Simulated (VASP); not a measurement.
# BiO (R3m) in VASP: single point with PBEsol

Aim: the single point of BiO with PBEsol.

Everything below comes from runs of VASP 6.6.1. Logs are shortened: lines on timing, memory, paths and dates and some standing lists are left out, and cuts for length are marked.

**1. The cell of the first run**

The structure is trigonal, space group R3m (No. 160). The conventional cell has a = 4.060 Å, b = 4.060 Å, c = 9.367 Å, α = 90.00°, β = 90.00°, γ = 120.00°. Bi (site symmetry 3m) has 4 O at 2.44 Å within 3.2 Å. Within 3.2 Å of O (site symmetry 3m) lie 4 Bi at 2.44 Å.

**2. Single point, PBEsol (strain +0.0150 x Voigt [1, 1, 0, 0, 0, 0])**

The input, INCAR:

```
SYSTEM = BiO
PREC = Accurate ; ENCUT = 520
EDIFF = 1E-7 ; ISMEAR = 0
SIGMA = 0.15 ; LREAL = .FALSE.
LASPH = .TRUE. ; NELM = 100
ALGO = Normal ; ISIF = 2
LWAVE = .FALSE. ; LCHARG = .TRUE.
GGA = PS ; LELF = .TRUE.
LVHAR = .TRUE. ; NBANDS = 18
```

The input, KPOINTS:

```
Automatic mesh
0
G
  15 15 15
  0 0 0
```

The input, POSCAR:

```
BiO
1.0
    2.0298970209      1.1719615914      3.1223286876
   -2.0298970209      1.1719615914      3.1223286876
    0.0000000000     -2.3439231828      3.1223286876
Bi O
1 1
Direct
    0.0072720000      0.0072720000      0.0072720000
    0.2677280000      0.2677280000      0.2677280000
```

Potentials or basis: VASP PAW PBE potentials, release 64 (Bi_d, O).

Started as:

```sh
cat potpaw_PBE.64/Bi_d/POTCAR potpaw_PBE.64/O/POTCAR > POTCAR
mpirun -np 1 vasp_std > vasp.out
```

OUTCAR:

```text
SYSTEM = BiO
   PREC = Accurate
   ENCUT = 520
   EDIFF = 1E-7
   ISMEAR = 0
   LREAL = .FALSE.
   LASPH = .TRUE.
   NELM = 100
   ISIF = 2
   GGA = PS

 ion  position               nearest neighbor table
   1  0.007  0.007  0.007-   2 2.44   2 2.44   2 2.44   2 2.44
   2  0.268  0.268  0.268-   1 2.44   1 2.44   1 2.44   1 2.44

  LATTYP: Found a trigonal (rhomboedric) cell.
 ALAT       =     3.9042172481
 COS(alpha) =     0.4593576570

  Lattice vectors:

 A1 = (   2.0298970209,   1.1719615914,   3.1223286876)
 A2 = (  -2.0298970209,   1.1719615914,   3.1223286876)
 A3 = (   0.0000000000,  -2.3439231828,   3.1223286876)

Analysis of symmetry for initial positions (statically):
=====================================================================
 Subroutine PRICEL returns:
 Original cell was already a primitive cell.

 Routine SETGRP: Setting up the symmetry group for a
 trigonal (rhombohedral) supercell.

 Subroutine GETGRP returns: Found  6 space group operations
 (whereof  6 operations were pure point group operations)
 out of a pool of 12 trial point group operations.

The static configuration has the point symmetry C_3v.

Analysis of symmetry for dynamics (positions and initial velocities):
=====================================================================
 Subroutine PRICEL returns:
 Original cell was already a primitive cell.

 Routine SETGRP: Setting up the symmetry group for a
 trigonal (rhombohedral) supercell.

 Subroutine GETGRP returns: Found  6 space group operations
 (whereof  6 operations were pure point group operations)
 out of a pool of 12 trial point group operations.

The dynamic configuration has the point symmetry C_3v.

 Subroutine INISYM returns: Found  6 space group operations
 (whereof  6 operations are pure point group operations),
 and found     1 'primitive' translations

----------------------------------------------------------------------------------------

                                     Primitive cell

  volume of cell :      44.5674

  direct lattice vectors                    reciprocal lattice vectors
     2.029897021  1.171961591  3.122328688     0.246317914  0.142211714  0.106757925
    -2.029897021  1.171961591  3.122328688    -0.246317914  0.142211714  0.106757925
     0.000000000 -2.343923183  3.122328688     0.000000000 -0.284423428  0.106757925

  length of vectors
     3.904217248  3.904217248  3.904217248     0.303799179  0.303799179  0.303799179

  position of ions in fractional coordinates (direct lattice)
     0.007272000  0.007272000  0.007272000
     0.267728000  0.267728000  0.267728000
[... 72 lines left out ...]
   LNONCOLLINEAR =      F non collinear calculations
   LSORBIT =      F    spin-orbit coupling
   LASPH  =      T    aspherical Exc in radial PAW
   ENCUT  =  520.0 eV  38.22 Ry    6.18 a.u.   7.26  7.26  7.26*2*pi/ulx,y,z
   NELM   =    100;   NELMIN=  2; NELMDL= -5     # of ELM steps
   EDIFF  = 0.1E-06   stopping-criterion for ELM
   LREAL  =      F    real-space projection
   EDIFFG = 0.1E-05   stopping-criterion for IOM
   NSW    =      0    number of steps for IOM
   IBRION =     -1    ionic relax: 0-MD 1-quasi-New 2-CG
   NFREE  =      0    steps in history (QN), initial steepest desc. (CG)
   ISIF   =      2    stress and relaxation
   ISYM   =      2    0-nonsym 1-usesym 2-fastsym
   POTIM  = 0.5000    time-step for ionic-motion
   TEBEG  =    0.0;   TEEND  =   0.0 temperature during run
   PSTRESS=    0.0 pullay stress
   NELECT =      21.0000    total number of electrons
   NUPDOWN=      -1.0000    fix difference up-down
   EMIN   =  10.00;   EMAX   =-10.00  energy-range for DOS
   EFERMI =   0.00;   METHOD = LEGACY
   ISMEAR =     0;   SIGMA  =   0.15  broadening in eV -4-tet -1-fermi 0-gaus
   EFERMI_NEDOS =   21; number of points for ismear=-14 and -15
   IALGO  =     38    algorithm
   IMIX   =      4    mixing-type and parameters
     AMIX     =   0.40;   BMIX     =  1.00
     AMIX_MAG =   1.60;   BMIX_MAG =  1.00
  volume/ion in A,a.u.               =      22.28       150.38
  Fermi-wavevector in a.u.,A,eV,Ry     =   1.273920  2.407360 22.080519  1.622872
  Thomas-Fermi vector in A             =   2.406717
   LORBIT       =      0    0 simple, 1 ext, 2 COOP (PROOUT), +10 PAW based schemes
   GGA     = PS    functional components
   LHFCALC =     F    Hartree Fock is set to
   AEXX    =    0.0000 exact exchange contribution
   IVDW    =     0    specifies the selected vdW correction
   LEPSILON=     F    determine dielectric tensor
   LRPA    =     F    only Hartree local field effects (RPA)
 non-spin polarized calculation
 Gauss-broadening in eV      SIGMA  =   0.15
  energy-cutoff  :      520.00
  volume of cell :       44.57
 maximum number of plane-waves:      1219
 NGX is ok and might be reduce to    30
   NGX = 15   NGY = 15   NGZ = 15

 number of electron      21.0000010 magnetization

 Free energy of the ion-electron system (eV)
  ---------------------------------------------------
  ext. energy  EPLUGINS =         0.00000000
  ---------------------------------------------------
  free energy    TOTEN  =       -10.55620666 eV

  energy without entropy =      -10.53807363  energy(sigma->0) =      -10.54714014

 E-fermi :   6.1412     XC(G=0):  -9.8431

 val. band max:        6.1310134433   @ k =   0.2667   0.2000   0.0667
 cond. band min:       6.1416865945   @ k =   0.4000   0.1333   0.0667
 fundamental gap:      0.0106731512
 Fermi energy:         6.1411599200

 k-point     1 :       0.0000    0.0000    0.0000
  band No.  band energies     occupation
      1     -17.6078      2.00000
      2     -17.6078      2.00000
      3     -17.5873      2.00000
      4     -17.5723      2.00000
      5     -17.5723      2.00000
      6     -13.1988      2.00000
[... 481 lines left out ...]
      5     -17.5662      2.00000
      6     -12.9875      2.00000
[... 10 lines left out ...]
     17      17.2080      0.00000
     18      18.5078      0.00000

 [... further k-points ...]
[... 5 lines left out ...]
  --------------------------------------------------------------------------------------
  -------------------------------------------------------------------------------------
  Total       -1.4550857     -1.4550857     -1.2982122      0.0000000      0.0000000      0.0000000
  in kB      -52.3096598    -52.3096598    -46.6701286      0.0000000      0.0000000      0.0000000
  external PRESSURE =     -50.4298161 kB  Pullay stress =       0.0000000 kB

 VOLUME and BASIS-vectors are now :
 -----------------------------------------------------------------------------
  energy-cutoff  :      520.00
  volume of cell :       44.57
      direct lattice vectors                 reciprocal lattice vectors
     2.029897021  1.171961591  3.122328688     0.246317914  0.142211714  0.106757925
    -2.029897021  1.171961591  3.122328688    -0.246317914  0.142211714  0.106757925
     0.000000000 -2.343923183  3.122328688     0.000000000 -0.284423428  0.106757925

 POSITION                                       TOTAL-FORCE (eV/Angst)
 -----------------------------------------------------------------------------------
      0.00000      0.00000      0.06812         0.000000     -0.000000      0.029776
      0.00000      0.00000      2.50780         0.000000      0.000000     -0.029776
 -----------------------------------------------------------------------------------
    total drift:                                0.000000     -0.000000      0.000249

  FREE ENERGIE OF THE ION-ELECTRON SYSTEM (eV)
  ---------------------------------------------------
  free  energy   TOTEN  =       -10.5562066599 eV

  energy  without entropy=      -10.5380736251  energy(sigma->0) =      -10.54714014
```

OSZICAR:

```text
N       E                     dE             d eps       ncg     rms          rms(c)
DAV:   1     0.188331689860E+03    0.18833E+03   -0.10799E+04 12464   0.130E+03
DAV:   2     0.427956776005E+01   -0.18405E+03   -0.17693E+03 13102   0.367E+02
DAV:   3    -0.120585847828E+02   -0.16338E+02   -0.16180E+02 14718   0.111E+02
DAV:   4    -0.124404613631E+02   -0.38188E+00   -0.38127E+00 14930   0.182E+01
DAV:   5    -0.124533710906E+02   -0.12910E-01   -0.12909E-01 17090   0.315E+00    0.814E+00
DAV:   6    -0.109776701068E+02    0.14757E+01   -0.15804E+01 17362   0.318E+01    0.561E+00
DAV:   7    -0.105788312182E+02    0.39884E+00   -0.28394E+00 15546   0.861E+00    0.141E+00
DAV:   8    -0.105934572840E+02   -0.14626E-01   -0.47128E-01 13174   0.483E+00    0.133E+00
DAV:   9    -0.105561410902E+02    0.37316E-01   -0.64217E-02 13592   0.188E+00    0.158E-01
DAV:  10    -0.105569182909E+02   -0.77720E-03   -0.86701E-03 13622   0.598E-01    0.233E-01
DAV:  11    -0.105562068355E+02    0.71146E-03   -0.23366E-03 13440   0.284E-01    0.178E-02
DAV:  12    -0.105562075661E+02   -0.73058E-06   -0.48597E-05 14430   0.598E-02    0.115E-02
DAV:  13    -0.105562067286E+02    0.83752E-06   -0.32385E-06 15630   0.126E-02    0.555E-03
DAV:  14    -0.105562066751E+02    0.53445E-07   -0.18064E-06 13376   0.761E-03    0.935E-04
DAV:  15    -0.105562066599E+02    0.15215E-07   -0.89968E-08  8524   0.212E-03
   1 F= -.10556207E+02 E0= -.10547140E+02  d E =-.181330E-01
```

stdout:

```text
POSCAR found type information on POSCAR BiO
 POSCAR found :  2 types and       2 ions
 scaLAPACK will be used
 -----------------------------------------------------------------------------
|                                                                             |
|                                                                             |
|     You enforced a specific xc type in the INCAR file but a different       |
|     I HOPE YOU KNOW WHAT YOU ARE DOING!                                     |
|                                                                             |
 -----------------------------------------------------------------------------

 LDA part: xc-table for (Slater+PW92), standard interpolation
 POSCAR, INCAR and KPOINTS ok, starting setup
 FFT: planning ... GRIDC
 FFT: planning ... GRID_SOFT
 FFT: planning ... GRID
 WAVECAR not read
 entering main loop
```

Run time: 4.9 min. Hardware: 1 thread of Intel Xeon Platinum 8259CL at 2.50GHz (Skylake/Cascade Lake), shared host; peak memory 0.37 GiB.

Results:

```yaml
Free_energy: -10.5562 eV
Pressure: -5.0 GPa
Largest_force: 0.030 eV/Å
```

Forces on the atoms (eV/Å):
```
Bi   0.000  0.000  0.030
O    0.000  0.000 -0.030
```

Caveat: the cell differs from its parent crystal (strain +0.0150 x Voigt [1, 1, 0, 0, 0, 0]); the PAW data sets were made with another functional, which shifts forces and pressure a little; spin-orbit coupling is left out, which moves the levels of the heavy elements; an odd number of electrons without spin polarisation forces a metal; a magnetic or distorted state may lie lower.
